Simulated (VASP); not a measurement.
Input of a VASP 6.6.1 run:

File POSCAR:

```
NiO2
1.0
    1.3876533977      0.8011620627      5.4078244349
   -1.3876533977      0.8011620627      5.4078244349
    0.0000000000     -1.6023241254      5.4078244349
Ni O
1 2
Direct
    0.0000000000      0.0000000000      0.0000000000
    0.6087163548      0.6087163548      0.6087163548
    0.3912836452      0.3912836452      0.3912836452
```

File INCAR.step1:

```
SYSTEM = NiO2
PREC     = Accurate       ! precision mode
ENCUT    = 770            ! plane-wave cutoff, eV
ISMEAR   = 0              ! smearing method
SIGMA    = 0.02           ! smearing width, eV
LREAL    = .False.        ! projectors in reciprocal space
LASPH    = .True.         ! aspherical terms in the spheres
NELM     = 120            ! most SCF steps
NBANDS   = 22             ! bands
GGA      = PE             ! functional
ALGO     = Normal         ! electronic algorithm
EDIFF    = 1E-5           ! SCF threshold, eV
LWAVE    = .True.         ! write WAVECAR
LCHARG   = .False.        ! write CHGCAR
GGA_COMPAT= .False.
```

Contents of INCAR.step2:

```
SYSTEM = NiO2
PREC     = Accurate       ! precision mode
ENCUT    = 770            ! plane-wave cutoff, eV
EDIFF    = 1E-6           ! SCF threshold, eV
ISMEAR   = 0              ! smearing method
SIGMA    = 0.02           ! smearing width, eV
LREAL    = .False.        ! projectors in reciprocal space
LASPH    = .True.         ! aspherical terms in the spheres
NELM     = 120            ! most SCF steps
ALGO     = Normal         ! electronic algorithm
ISIF     = 2              ! what is computed and relaxed
LWAVE    = .False.        ! write WAVECAR
LCHARG   = .True.         ! write CHGCAR
METAGGA  = R2SCAN         ! meta-GGA
LMIXTAU  = .True.       
LELF     = .True.         ! ELF
LVHAR    = .True.       
NBANDS   = 22             ! bands
ISTART   = 1            
GGA_COMPAT= .False.
```

File KPOINTS:

```
regular mesh
0
Gamma
  12 12 12
  0 0 0
```

Potentials or basis: VASP PAW PBE potentials, release 64 (Ni_sv_GW, O).

The run is started by

```console
$ cat potpaw_PBE.64/Ni_sv_GW/POTCAR potpaw_PBE.64/O/POTCAR > POTCAR
$ cp INCAR.step1 INCAR
$ mpirun -np 1 vasp_std > vasp.out
$ cp INCAR.step2 INCAR
$ mpirun -np 1 vasp_std > vasp.out
```

Problem. Estimate the band gap on the k mesh.

Solution. 1.68 eV (least direct gap 1.90 eV).

Problem. Estimate the largest force.

Solution. 0.060 eV/Å.

Problem. Estimate the pressure.

Solution. 0.3 GPa.

Stress tensor (GPa, compression positive):
```
 0.56  0.00  0.00
 0.00  0.56  0.00
 0.00  0.00 -0.17
```

Caveat: the PAW data sets were made with another functional, which shifts forces and pressure a little; the run has no spin polarisation. Spin polarisation is off, so any magnetic state and its effect on volume and gap are missing.

The r2SCAN single point behind this (3 atoms in its input) needed 2.2 h of wall time on one MPI rank of AMD EPYC 7R43 (Zen 3). The host was shared, so the time is rough.
